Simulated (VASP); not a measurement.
# C (Fd-3m) in VASP: single point with r2SCAN+rVV10

Aim: the single point of C with r2SCAN+rVV10.

Everything below comes from runs of VASP 6.6.1. Logs are shortened: lines on timing, memory, paths and dates and some standing lists are left out, and cuts for length are marked.

## Step 1: The cell of the first run

Symmetry: Fd-3m, No. 227, cubic system. The conventional cell has a = 3.558 Å, b = 3.558 Å, c = 3.558 Å, α = 90.00°, β = 90.00°, γ = 90.00°. C (site symmetry -43m) has 4 C at 1.54 Å within 2.1 Å.

## Step 2: Single point, r2SCAN+rVV10

POSCAR reads:

```
C
1.0
    0.0000000000      1.7789244060      1.7789244060
    1.7789244060      0.0000000000      1.7789244060
    1.7789244060      1.7789244060      0.0000000000
C
2
Direct
    0.0000000000      0.0000000000      0.0000000000
    0.2500000000      0.2500000000      0.2500000000
```

INCAR.step1 reads:

```
PREC = Accurate ; ENCUT = 660
ISMEAR = 0 ; SIGMA = 0.02
LREAL = F ; LASPH = T
NELM = 120 ; NBANDS = 11
GGA = PE ; ALGO = Normal
EDIFF = 1E-5 ; LWAVE = T
LCHARG = F ; GGA_COMPAT = F
```

INCAR.step2 reads:

```
PREC = Accurate ; ENCUT = 660
EDIFF = 1E-6 ; ISMEAR = 0
SIGMA = 0.02 ; LREAL = F
LASPH = T ; NELM = 120
ALGO = Normal ; ISIF = 2
LWAVE = F ; LCHARG = T
METAGGA = R2SCAN ; LMIXTAU = T
LUSE_VDW = T ; IVDW_NL = 2
BPARAM = 11.95 ; CPARAM = 0.0093
LELF = T ; LVHAR = T
NBANDS = 11 ; ISTART = 1
GGA_COMPAT = F
```

KPOINTS reads:

```
Automatic mesh
0
Gamma
  12 12 12
```

Potentials or basis: VASP PAW PBE potentials, release 64 (C).

Command:

```sh
> cat potpaw_PBE.64/C/POTCAR > POTCAR
> cp INCAR.step1 INCAR
> mpirun -np 1 vasp_std > vasp.out
> cp INCAR.step2 INCAR
> mpirun -np 1 vasp_std > vasp.out
```

OUTCAR:

```text
PREC = Accurate
   ENCUT = 660
   EDIFF = 1E-6
   ISMEAR = 0
   LREAL = F
   LASPH = T
   NELM = 120
   ISIF = 2
   METAGGA = R2SCAN
   IVDW_NL = 2
   BPARAM = 11.95
   ISTART = 1

 ion  position               nearest neighbor table
   1  0.000  0.000  0.000-   2 1.54   2 1.54   2 1.54   2 1.54
   2  0.250  0.250  0.250-   1 1.54   1 1.54   1 1.54   1 1.54

  LATTYP: Found a face centered cubic cell.
 ALAT       =     3.5578488120

  Lattice vectors:

 A1 = (   0.0000000000,   1.7789244060,   1.7789244060)
 A2 = (   1.7789244060,   0.0000000000,   1.7789244060)
 A3 = (   1.7789244060,   1.7789244060,   0.0000000000)

Analysis of symmetry for initial positions (statically):
=====================================================================
 Subroutine PRICEL returns:
 Original cell was already a primitive cell.

 Routine SETGRP: Setting up the symmetry group for a
 face centered cubic supercell.

 Subroutine GETGRP returns: Found 48 space group operations
 (whereof 24 operations were pure point group operations)
 out of a pool of 48 trial point group operations.

The static configuration has the point symmetry T_d .
 The point group associated with its full space group is O_h .

Analysis of symmetry for dynamics (positions and initial velocities):
=====================================================================
 Subroutine PRICEL returns:
 Original cell was already a primitive cell.

 Routine SETGRP: Setting up the symmetry group for a
 face centered cubic supercell.

 Subroutine GETGRP returns: Found 48 space group operations
 (whereof 24 operations were pure point group operations)
 out of a pool of 48 trial point group operations.

The dynamic configuration has the point symmetry T_d .
 The point group associated with its full space group is O_h .

 Subroutine INISYM returns: Found 48 space group operations
 (whereof 24 operations are pure point group operations),
 and found     1 'primitive' translations

----------------------------------------------------------------------------------------

                                     Primitive cell

  volume of cell :      11.2591

  direct lattice vectors                    reciprocal lattice vectors
     0.000000000  1.778924406  1.778924406    -0.281068717  0.281068717  0.281068717
     1.778924406  0.000000000  1.778924406     0.281068717 -0.281068717  0.281068717
     1.778924406  1.778924406  0.000000000     0.281068717  0.281068717 -0.281068717

  length of vectors
     2.515779021  2.515779021  2.515779021     0.486825298  0.486825298  0.486825298

  position of ions in fractional coordinates (direct lattice)
     0.000000000  0.000000000  0.000000000
     0.250000000  0.250000000  0.250000000

  ion indices of the primitive-cell ions
   primitive index   ion index
                 1           1
                 2           2

----------------------------------------------------------------------------------------

 KPOINTS: Automatic mesh

Automatic generation of k-mesh.
 Grid dimensions read from file:
 generate k-points for:   12   12   12

 Generating k-lattice:

  Cartesian coordinates                     Fractional coordinates (reciprocal lattice)
    -0.023422393  0.023422393  0.023422393     0.083333333  0.000000000  0.000000000
     0.023422393 -0.023422393  0.023422393     0.000000000  0.083333333  0.000000000
     0.023422393  0.023422393 -0.023422393     0.000000000  0.000000000  0.083333333

  Length of vectors
     0.040568775  0.040568775  0.040568775

  Shift w.r.t. Gamma in fractional coordinates (k-lattice)
     0.000000000  0.000000000  0.000000000

 Subroutine IBZKPT returns following result:
 ===========================================

 Found     72 irreducible k-points:

 Following reciprocal coordinates:
            Coordinates               Weight
  0.000000  0.000000  0.000000      1.000000
  0.083333  0.000000  0.000000      8.000000
  0.166667  0.000000  0.000000      8.000000
  0.250000  0.000000  0.000000      8.000000
  0.333333  0.000000  0.000000      8.000000
  0.416667  0.000000  0.000000      8.000000
[... 16 lines left out ...]
  0.500000  0.166667  0.000000     24.000000
 -0.416667  0.166667  0.000000     24.000000
 [... further k-points ...]
   k-points           NKPTS =     72   k-points in BZ     NKDIM =     72   number of bands    NBANDS=     11
   number of dos      NEDOS =    301   number of ions     NIONS =      2
   total plane-waves  NPLWV =  13824
   dimension x,y,z NGX =    24 NGY =   24 NGZ =   24
   dimension x,y,z NGXF=    48 NGYF=   48 NGZF=   48
   ions per type =               2
   NGX,Y,Z   is equivalent  to a cutoff of  15.86, 15.86, 15.86 a.u.
   NGXF,Y,Z  is equivalent  to a cutoff of  31.72, 31.72, 31.72 a.u.
 SYSTEM =  unknown system
   PREC   = accura    normal or accurate (medium, high low for compatibility)
   ISTART =      1    job   : 0-new  1-cont  2-samecut
   ICHARG =      0    charge: 1-file 2-atom 10-const
   ISPIN  =      1    spin polarized calculation?
   LNONCOLLINEAR =      F non collinear calculations
   LSORBIT =      F    spin-orbit coupling
   LASPH  =      T    aspherical Exc in radial PAW
   ENCUT  =  660.0 eV  48.51 Ry    6.96 a.u.   5.27  5.27  5.27*2*pi/ulx,y,z
   NELM   =    120;   NELMIN=  2; NELMDL=  0     # of ELM steps
   EDIFF  = 0.1E-05   stopping-criterion for ELM
   LREAL  =      F    real-space projection
   EDIFFG = 0.1E-04   stopping-criterion for IOM
   NSW    =      0    number of steps for IOM
   IBRION =     -1    ionic relax: 0-MD 1-quasi-New 2-CG
   NFREE  =      0    steps in history (QN), initial steepest desc. (CG)
   ISIF   =      2    stress and relaxation
   ISYM   =      2    0-nonsym 1-usesym 2-fastsym
   POTIM  = 0.5000    time-step for ionic-motion
   TEBEG  =    0.0;   TEEND  =   0.0 temperature during run
   PSTRESS=    0.0 pullay stress
   NELECT =       8.0000    total number of electrons
   NUPDOWN=      -1.0000    fix difference up-down
   EMIN   =  10.00;   EMAX   =-10.00  energy-range for DOS
   EFERMI =   0.00;   METHOD = LEGACY
   ISMEAR =     0;   SIGMA  =   0.02  broadening in eV -4-tet -1-fermi 0-gaus
   EFERMI_NEDOS =   21; number of points for ismear=-14 and -15
   IALGO  =     38    algorithm
   IMIX   =      4    mixing-type and parameters
     AMIX     =   0.40;   BMIX     =  1.00
     AMIX_MAG =   1.60;   BMIX_MAG =  1.00
  volume/ion in A,a.u.               =       5.63        37.99
  Fermi-wavevector in a.u.,A,eV,Ry     =   1.460845  2.760596 29.035741  2.134067
  Thomas-Fermi vector in A             =   2.577246
   LORBIT       =      0    0 simple, 1 ext, 2 COOP (PROOUT), +10 PAW based schemes
   METAGGA = R2SCAN    functional components
   LHFCALC =     F    Hartree Fock is set to
   AEXX    =    0.0000 exact exchange contribution
   IVDW_NL    =     2    kernel type
   BPARAM     =11.9500
   IVDW    =     0    specifies the selected vdW correction
   LEPSILON=     F    determine dielectric tensor
   LRPA    =     F    only Hartree local field effects (RPA)
 non-spin polarized calculation
 Gauss-broadening in eV      SIGMA  =   0.02
  energy-cutoff  :      660.00
  volume of cell :       11.26
 maximum number of plane-waves:       448
 NGX is ok and might be reduce to    24

 number of electron       8.0000000 magnetization

 Free energy of the ion-electron system (eV)
  ---------------------------------------------------
  ext. energy  EPLUGINS =         0.00000000
  ---------------------------------------------------
  free energy    TOTEN  =       -19.59290027 eV

  energy without entropy =      -19.59290027  energy(sigma->0) =      -19.59290027

 E-fermi :   9.9670     XC(G=0): -14.3300

 val. band max:        9.8252289009   @ k =   0.0000   0.0000   0.0000
 cond. band min:      14.1591822780   @ k =   0.3333   0.3333   0.0000
 fundamental gap:      4.3339533771
 Fermi energy:         9.9670333973

 k-point     1 :       0.0000    0.0000    0.0000
  band No.  band energies     occupation
      1     -12.9888      2.00000
      2       9.8252      2.00000
      3       9.8252      2.00000
      4       9.8252      2.00000
      5      15.6750      0.00000
      6      15.6750      0.00000
      7      15.6750      0.00000
      8      23.8138      0.00000
      9      30.2437      0.00000
     10      37.2849      0.00000
     11      37.2849      0.00000

 k-point     2 :       0.0833    0.0000    0.0000
  band No.  band energies     occupation
      1     -12.7871      2.00000
      2       8.4988      2.00000
      3       9.4769      2.00000
      4       9.4769      2.00000
      5      16.1315      0.00000
      6      16.1315      0.00000
      7      16.4516      0.00000
      8      24.0112      0.00000
      9      30.5905      0.00000
     10      35.2039      0.00000
     11      35.2039      0.00000

 k-point     3 :       0.1667    0.0000    0.0000
  band No.  band energies     occupation
      1     -12.1838      2.00000
      2       5.7890      2.00000
      3       8.7242      2.00000
      4       8.7242      2.00000
      5      17.1190      0.00000
      6      17.1191      0.00000
      7      17.6049      0.00000
      8      24.5778      0.00000
      9      31.3145      0.00000
     10      33.5525      0.00000
     11      33.5525      0.00000
[... 267 lines left out ...]
 k-point    23 :       0.5000    0.1667    0.0000
  band No.  band energies     occupation
      1      -6.9753      2.00000
      2      -2.9372      2.00000
      3       4.4832      2.00000
      4       5.5856      2.00000
      5      17.2750      0.00000
      6      21.1597      0.00000
      7      21.6533      0.00000
      8      24.9992      0.00000
      9      31.1890      0.00000
     10      35.1257      0.00000
     11      37.7489      0.00000

 k-point    24 :      -0.4167    0.1667    0.0000
  band No.  band energies     occupation
      1      -6.5429      2.00000
      2      -3.4612      2.00000
      3       3.9688      2.00000
      4       5.9878      2.00000
      5      17.7388      0.00000
      6      20.6295      0.00000
      7      21.6278      0.00000
      8      26.2821      0.00000
      9      30.4232      0.00000
     10      35.1486      0.00000
     11      35.9295      0.00000

 [... further k-points ...]

------------------------ aborting loop because EDIFF is reached ----------------------------------------

  FORCE on cell =-STRESS in cart. coord.  units (eV):
  Direction    XX          YY          ZZ          XY          YZ          ZX
  --------------------------------------------------------------------------------------
  -------------------------------------------------------------------------------------
  Total        0.0118084      0.0118084      0.0118084     -0.0000000     -0.0000000     -0.0000000
  in kB        1.6803456      1.6803456      1.6803456     -0.0000000     -0.0000000     -0.0000000
  external PRESSURE =       1.6803456 kB  Pullay stress =       0.0000000 kB

 VOLUME and BASIS-vectors are now :
 -----------------------------------------------------------------------------
  energy-cutoff  :      660.00
  volume of cell :       11.26
      direct lattice vectors                 reciprocal lattice vectors
     0.000000000  1.778924406  1.778924406    -0.281068717  0.281068717  0.281068717
     1.778924406  0.000000000  1.778924406     0.281068717 -0.281068717  0.281068717
     1.778924406  1.778924406  0.000000000     0.281068717  0.281068717 -0.281068717

 POSITION                                       TOTAL-FORCE (eV/Angst)
 -----------------------------------------------------------------------------------
      0.00000      0.00000      0.00000         0.000000     -0.000000     -0.000000
      0.88946      0.88946      0.88946        -0.000000      0.000000      0.000000
 -----------------------------------------------------------------------------------
    total drift:                               -0.000000      0.000000      0.000000

  FREE ENERGIE OF THE ION-ELECTRON SYSTEM (eV)
  ---------------------------------------------------
  free  energy   TOTEN  =       -19.5929002711 eV

  energy  without entropy=      -19.5929002711  energy(sigma->0) =      -19.59290027
```

Wall time 42 s (1 thread of Intel Xeon 8481C, shared host); peak memory 0.21 GiB.

Results:

| Item | Value |
| --- | --- |
| Free energy | -19.5929 eV |
| Pressure | 0.2 GPa |
| Band gap on the k mesh | 4.33 eV (least direct gap 5.85 eV) |

Levels at points of the mesh, in eV from the valence-band top:
```csv
k point,band 1,band 2,band 3,band 4,band 5,band 6,band 7,band 8,band 9
"(0.00, 0.00, 0.00)",-22.81,0.00,0.00,0.00,5.85,5.85,5.85,13.99,20.42
"(0.50, 0.00, 0.00)",-16.82,-14.15,-3.00,-3.00,8.90,8.90,9.22,16.73,23.26
"(0.50, 0.50, 0.00)",-13.65,-13.65,-6.71,-6.71,4.98,4.98,17.99,17.99,24.73
```

Caveat: the PAW data sets were made with another functional, which shifts forces and pressure a little. A k mesh can miss the band edges.
